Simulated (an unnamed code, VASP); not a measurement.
# Hf3N4: VASP beside the unnamed code

File INCAR:

```
SYSTEM = Hf3N4
ALGO     = Normal         ! electronic algorithm
EDIFF    = 1E-7           ! SCF threshold, eV
EDIFFG   = -0.01          ! ionic threshold
ENCUT    = 520            ! plane-wave cutoff, eV
GGA      = PE             ! functional
GGA_COMPAT= .FALSE.      
IBRION   = 2              ! ionic algorithm
ISIF     = 2              ! what is computed and relaxed
ISMEAR   = 0              ! smearing method
KPAR     = 4            
LASPH    = .TRUE.         ! aspherical terms in the spheres
LCHARG   = .FALSE.        ! write CHGCAR
LREAL    = .FALSE.        ! projectors in reciprocal space
LWAVE    = .FALSE.        ! write WAVECAR
NELM     = 120            ! most SCF steps
NELMIN   = 4            
NSW      = 50             ! ionic steps
PREC     = Accurate       ! precision mode
SIGMA    = 0.02           ! smearing width, eV
```

KPOINTS

```
k-points
0
G
  6 6 6
  0 0 0
```

File POSCAR:

```
Hf3N4
1.0
   -3.3331287940      3.3331287940      3.3331287940
    3.3331287940     -3.3331287940      3.3331287940
    3.3331287940      3.3331287940     -3.3331287940
Hf N
6 8
Direct
    0.2500000000      0.6250000000      0.3750000000
    0.3750000000      0.2500000000      0.6250000000
    0.7500000000      0.8750000000      0.1250000000
    0.1250000000      0.7500000000      0.8750000000
    0.6250000000      0.3750000000      0.2500000000
    0.8750000000      0.1250000000      0.7500000000
    0.1330092770      0.1330092770      0.1330092770
    0.8669907230      0.5000000000      0.0000000000
    0.5000000000      0.0000000000      0.3669907230
    0.0000000000      0.8669907230      0.5000000000
    0.3669907230      0.5000000000      0.0000000000
    0.6330092770      0.6330092770      0.6330092770
    0.0000000000      0.3669907230      0.5000000000
    0.5000000000      0.0000000000      0.8669907230
```

Input for the unnamed code:

```yaml
crystal:
  lattice:
    - [-3.333128794, 3.333128794, 3.333128794]
    - [3.333128794, -3.333128794, 3.333128794]
    - [3.333128794, 3.333128794, -3.333128794]
  atoms:
    - { symbol: Hf, position: [0.25, 0.625, 0.375] }
    - { symbol: Hf, position: [0.375, 0.25, 0.625] }
    - { symbol: Hf, position: [0.75, 0.875, 0.125] }
    - { symbol: Hf, position: [0.125, 0.75, 0.875] }
    - { symbol: Hf, position: [0.625, 0.375, 0.25] }
    - { symbol: Hf, position: [0.875, 0.125, 0.75] }
    - { symbol: "N", position: [0.133009277, 0.133009277, 0.133009277] }
    - { symbol: "N", position: [0.866990723, 0.5, 0.0] }
    - { symbol: "N", position: [0.5, 0.0, 0.366990723] }
    - { symbol: "N", position: [0.0, 0.866990723, 0.5] }
    - { symbol: "N", position: [0.366990723, 0.5, 0.0] }
    - { symbol: "N", position: [0.633009277, 0.633009277, 0.633009277] }
    - { symbol: "N", position: [0.0, 0.366990723, 0.5] }
    - { symbol: "N", position: [0.5, 0.0, 0.866990723] }
basis:
  ecutwfc: 420
kpoints:
  mp_grid: { grid: [6, 6, 6] }
hamiltonian:
  xc: pbe
scf:
  occupations: { method: gaussian, width: 0.02 }
output:
  forces: true
  stress: true
  eigenvalues: true
  write_density: true
  write_potential: true
  elf: true
  volumetric_format: npy
relax:
  adjacent_minimum: "off"
  f_tol: 0.01
  max_steps: 30
```

Alike in both runs: task relaxation of the atoms; functional PBE; k mesh 6 × 6 × 6; occupations gaussian, width 0.02 eV; no spin polarisation.

|  | VASP | unnamed code |
| --- | --- | --- |
| version | VASP 6.6.1 | unnamed code |
| potentials or method | VASP PAW PBE potentials, release 64 (Hf_pv, N) | scalar-relativistic, plane waves, PAW |
| plane-wave cutoff (eV) | 520 | 420 |
| valence electrons in the cell | 100 | 196 |

|  | VASP | unnamed code | unnamed code less VASP |
| --- | --- | --- | --- |
| gap on the k mesh at the Fermi level, each at its own relaxed structure (eV) | 1.07 | 1.09 | +0.022 |

VASP's potentials hold 100 valence electrons a cell and the unnamed code's 196, so a difference there can come from the potentials and not from the codes. The unnamed code's warnings: stress scf threshold loose.

Neither program's run includes spin-orbit coupling.

Cost of the runs:

- unnamed code: 58 s of wall time on 4 threads of an Intel Xeon at 2.5 GHz (Skylake/Cascade Lake), started by `dft run input.yaml --threads 4 --pin off --max-ram 10240MiB --backend cpu --events-out ev --progress --plain --runs-dir out`.

Each time is that of a single run on a host shared with other jobs, which can slow it. The unnamed code's time covers its whole relaxation, of 4 steps. The unnamed code was a development build. These times show the scale of the cost.
